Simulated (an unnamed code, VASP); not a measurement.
**InP in VASP and in the unnamed code**

INCAR

```
SYSTEM = InP
PREC = Accurate
ENCUT = 500
EDIFF = 1E-7
ISMEAR = 0
SIGMA = 0.02
LREAL = .FALSE.
LASPH = .TRUE.
NELM = 120
ALGO = Normal
ISIF = 3
LWAVE = .FALSE.
LCHARG = .FALSE.
GGA = RP
IBRION = 2
NSW = 100
EDIFFG = -0.002
GGA_COMPAT = .FALSE.
NELMIN = 4
```

File KPOINTS:

```
regular mesh
0
G
  8 8 8
  0 0 0
```

POSCAR

```
InP
1.0
    0.0000000000      2.9519763900      2.9519763900
    2.9519763900      0.0000000000      2.9519763900
    2.9519763900      2.9519763900      0.0000000000
In P
1 1
Direct
    0.0000000000      0.0000000000      0.0000000000
    0.7500000000      0.7500000000      0.7500000000
```

Input for the unnamed code:

```yaml
crystal:
  lattice:
    - [0.0, 2.95197639, 2.95197639]
    - [2.95197639, 0.0, 2.95197639]
    - [2.95197639, 2.95197639, 0.0]
  atoms:
    - { symbol: In, position: [0.0, 0.0, 0.0] }
    - { symbol: P, position: [0.75, 0.75, 0.75] }
basis:
  ecutwfc: 420
kpoints:
  mp_grid: { grid: [8, 8, 8] }
hamiltonian:
  xc: rpbe
  pseudopotentials: { kind: paw, paw: { folder: soft_1 } }
scf:
  occupations: { method: gaussian, width: 0.02 }
output:
  forces: true
  stress: true
  eigenvalues: true
relax:
  adjacent_minimum: "off"
  f_tol: 0.002
  max_steps: 80
  cell: { stress_tol: 0.02 }
```

Alike in both runs: task relaxation of cell and atoms; functional RPBE; k mesh 8 × 8 × 8; occupations gaussian, width 0.02 eV; no spin polarisation.

|  | VASP | unnamed code |
| --- | --- | --- |
| version | VASP 6.6.1 | unnamed code |
| potentials or method | VASP PAW PBE potentials, release 64 (In_d, P) | scalar-relativistic, plane waves, PAW |
| plane-wave cutoff (eV) | 500 | 420 |
| valence electrons in the cell | 18 | 18 |

|  | VASP | unnamed code | unnamed code less VASP |
| --- | --- | --- | --- |
| gap on the k mesh at the Fermi level, each at its own relaxed structure (eV) | 0.42 | 0.42 | -0.001 |
| relaxed volume (Å³/atom) | 27.21 | 27.24 | +0.028 |
| relaxed length of the cell vector where the two differ most in proportion (Å) | 4.254 | 4.255 | +0.0015 |

VASP's potentials were made for PBE, not for RPBE.

How long it took:

|  | VASP | unnamed code |
| --- | --- | --- |
| wall time | not given | 3.5 s |
| run on | 1 core | 4 threads |
| processor | Intel Xeon 8481C | Arm Neoverse V1 |
| launch command | `mpirun -np 1 vasp_std > vasp.out` | `dft run input.yaml --threads 4 --pin off --max-ram 10240MiB --backend cpu --events-out ev --progress --plain --runs-dir out` |

Each run was timed once on a host shared with other jobs, which can slow it. The unnamed code's time covers its whole relaxation, of 5 steps. The unnamed code was a development build.
